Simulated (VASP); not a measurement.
Wanted: the native input for a VASP 6.6.1 run.

| Item | Value |
| --- | --- |
| Task | single point |
| Functional | PBE |
| Potentials or basis | VASP PAW PBE potentials, release 64 (P) |
| Cutoff | 520 eV |
| k mesh | 12 × 12 × 12 |
| Occupations | gaussian, width 0.05 eV |
| Spin | no spin polarisation |
| Dipole correction | no |
| k mesh for the DOS | 18 × 18 × 18 |
| Occupations for the DOS | tetrahedron |
| Further INCAR settings | ALGO = Normal; EDIFF = 1e-06 |

Crystal: P.

```xyz
2
Lattice="3.3830 0.0000 0.0000 1.6915 -2.5152 1.8589 1.6915 -2.5152 -1.8589" Properties=species:S:1:pos:R:3 pbc="T T T"
P     3.3830   -1.2576    0.1982
P     3.3830   -3.7727   -0.1982
```

The input as run:

POSCAR

```
P
1.0
    3.3830200862      0.0000000000      0.0000000000
    1.6915100431     -2.5151650373      1.8589441358
    1.6915100431     -2.5151650373     -1.8589441358
P
2
Direct
    0.7500000000      0.3033091100      0.1966908900
    0.2500000000      0.6966908900      0.8033091100
```

INCAR.step1

```
SYSTEM = P
PREC = Accurate
ENCUT = 520
EDIFF = 1E-6
ISMEAR = 0
SIGMA = 0.05
LREAL = .False.
LASPH = .True.
NELM = 80
ALGO = Normal
ISIF = 2
LWAVE = .False.
LCHARG = .True.
GGA = PE
NBANDS = 12
```

KPOINTS.step1

```
Automatic mesh
0
Gamma
  12 12 12
  0 0 0
```

INCAR.step2

```
SYSTEM = P
PREC = Accurate
ENCUT = 520
EDIFF = 1E-6
ISMEAR = -5
SIGMA = 0.05
LREAL = .False.
LASPH = .True.
NELM = 80
ALGO = Normal
ISIF = 2
LWAVE = .False.
LCHARG = .False.
GGA = PE
LORBIT = 11
NEDOS = 1001
ICHARG = 11
```

KPOINTS.step2

```
Automatic mesh
0
Gamma
  18 18 18
  0 0 0
```

Potentials or basis: VASP PAW PBE potentials, release 64 (P).

Run with:

```sh
$ cat potpaw_PBE.64/P/POTCAR > POTCAR
$ cp INCAR.step1 INCAR
$ cp KPOINTS.step1 KPOINTS
$ mpirun -np 1 vasp_std > vasp.out
$ cp INCAR.step2 INCAR
$ cp KPOINTS.step2 KPOINTS
$ mpirun -np 1 vasp_std > vasp.out
```

It gave:

```json
{
 "Valence electrons inside the program's atomic spheres": "P 2.43"
}
```

It took 110 s on 1 thread of Intel(R) Xeon(R) Platinum 8488C (Sapphire Rapids), on a shared host, peak memory 0.3 GiB.
